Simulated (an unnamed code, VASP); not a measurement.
SnO2: VASP beside the unnamed code

The input INCAR:

```
SYSTEM = SnO2
  PREC = Accurate
  ENCUT = 520
  EDIFF = 1E-6
  ISMEAR = 0
  SIGMA = 0.05
  LREAL = .False.
  LASPH = .True.
  NELM = 100
  ALGO = Normal
  ISIF = 2
  LWAVE = .False.
  LCHARG = .True.
  GGA = PE
  LELF = .True.
  LVHAR = .True.
  NBANDS = 35
```

The input KPOINTS:

```
Automatic mesh
0
Gamma
  6 6 8
  0 0 0
```

The input POSCAR:

```
SnO2
1.0
    4.7289933970      0.0000000000      0.0000000000
    0.0000000000      4.7290067813      0.0000000000
    0.0000000000      0.0000000000      3.3746096881
Sn O
2 4
Direct
    0.5000000000      0.5000000000      0.5000000000
    0.0000000000      0.0000000000      0.0000000000
    0.2699560347      0.2700139271      0.0000000000
    0.7699560347      0.2299860729      0.5000000000
    0.2300439653      0.7700139271      0.5000000000
    0.7300439653      0.7299860729      0.0000000000
```

Input for the unnamed code:

```yaml
crystal:
  lattice:
    - [4.728993397, 0.0, 0.0]
    - [0.0, 4.7290067813, 0.0]
    - [0.0, 0.0, 3.3746096881]
  atoms:
    - { symbol: Sn, position: [0.5, 0.5, 0.5] }
    - { symbol: Sn, position: [0.0, 0.0, 0.0] }
    - { symbol: O, position: [0.2699560347, 0.2700139271, 0.0] }
    - { symbol: O, position: [0.7699560347, 0.2299860729, 0.5] }
    - { symbol: O, position: [0.2300439653, 0.7700139271, 0.5] }
    - { symbol: O, position: [0.7300439653, 0.7299860729, 0.0] }
basis:
  ecutwfc: 520.0
kpoints:
  mp_grid: { grid: [6, 6, 8] }
hamiltonian:
  xc: pbe
  pseudopotentials: { kind: paw, paw: { folder: soft_1 } }
scf:
  occupations: { method: gaussian, width: 0.05 }
output:
  forces: true
  stress: true
  eigenvalues: true
```

Alike in both runs: task single point; functional PBE; k mesh 6 × 6 × 8; occupations gaussian, width 0.05 eV; no spin polarisation.

|  | VASP | unnamed code |
| --- | --- | --- |
| version | VASP 6.6.1 | unnamed code |
| potentials or method | VASP PAW PBE potentials, release 64 (Sn_d, O) | scalar-relativistic, plane waves, PAW |
| plane-wave cutoff (eV) | 520 | 520 |
| valence electrons in the cell | 52 | 52 |

The unnamed code gave:

| Item | Value |
| --- | --- |
| gap on the k mesh at the Fermi level (eV) | 0.73 |
| least direct gap on the mesh (eV) | 0.73 |
| pressure (GPa) | 15.6 |
| traceless stress, the component that is largest in VASP (GPa) | -19.21 |
| rms of the force components (eV/Å) | 2.625 |

Q: Which values does VASP return?

A: gap on the k mesh at the Fermi level (eV): 0.72; least direct gap on the mesh (eV): 0.72; pressure (GPa): 15.6; traceless stress, the component that is largest in VASP (GPa): -19.23; rms of the force components (eV/Å): 2.628.

Atom by atom the forces differ by 0.003 eV/Å (rms over components).

Cost of the runs:

|  | VASP | unnamed code |
| --- | --- | --- |
| wall time | not given | 2.8 s |
| run on | 1 core | 2 threads |
| processor | Intel Xeon 6975P-C (Granite Rapids) | AMD EPYC 9R45 (Zen 5) |
| launch command | `mpirun -np 1 vasp_std > vasp.out` | `dft run input.yaml --threads 2 --pin off --max-ram 4096MiB --backend cpu --events-out ev --progress --plain --runs-dir out` |

Each run was timed once on a host shared with other jobs, which can slow it. A run may also have computed things that aren't shown. The unnamed code was a development build.
